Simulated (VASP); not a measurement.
Input of a VASP 6.6.1 run:

INCAR

```
PREC     = Accurate       # precision mode
ENCUT    = 600            # plane-wave cutoff, eV
EDIFF    = 1E-6           # SCF threshold, eV
ISMEAR   = 0              # smearing method
SIGMA    = 0.1            # smearing width, eV
LREAL    = F              # projectors in reciprocal space
LASPH    = T              # aspherical terms in the spheres
NELM     = 120            # most SCF steps
ALGO     = Normal         # electronic algorithm
ISIF     = 2              # what is computed and relaxed
LWAVE    = F              # write WAVECAR
LCHARG   = F              # write CHGCAR
GGA      = PE             # functional
NBANDS   = 29             # bands
GGA_COMPAT= F
```

File KPOINTS:

```
regular mesh
0
Gamma
  6 6 2
```

POSCAR

```
Cd3O
1.0
    3.2764201157      0.0000000000      0.0000000000
   -1.6382100579      2.8374630537      0.0000000000
    0.0000000000      0.0000000000      7.8832821218
Cd O
3 1
Direct
    0.6666666667      0.3333333333      0.5000000000
    0.3333333333      0.6666666667      0.1898488604
    0.3333333333      0.6666666667      0.8101511396
    0.6666666667      0.3333333333      0.0000000000
```

Potentials or basis: VASP PAW PBE potentials, release 64 (Cd, O).

Run with:

```bash
$ cat potpaw_PBE.64/Cd/POTCAR potpaw_PBE.64/O/POTCAR > POTCAR
$ mpirun -np 1 vasp_std > vasp.out
```

(1) Estimate the band gap on the k mesh.

(2) What does it give for the largest force?

(3) Predict the pressure.

## Answers

(1) zero (bands 21 and 22 overlap by 1.69 eV).

(2) 0.117 eV/Å.

(3) 0.8 GPa.

Caveat: the k points lie up to 0.40 Å⁻¹ apart, too coarse for converged energies and pressures of a metal.

The PBE single point behind this (4 atoms in its input) took 79 s of wall time on one MPI rank of Intel Xeon 8481C. The host was shared, so the time is rough.
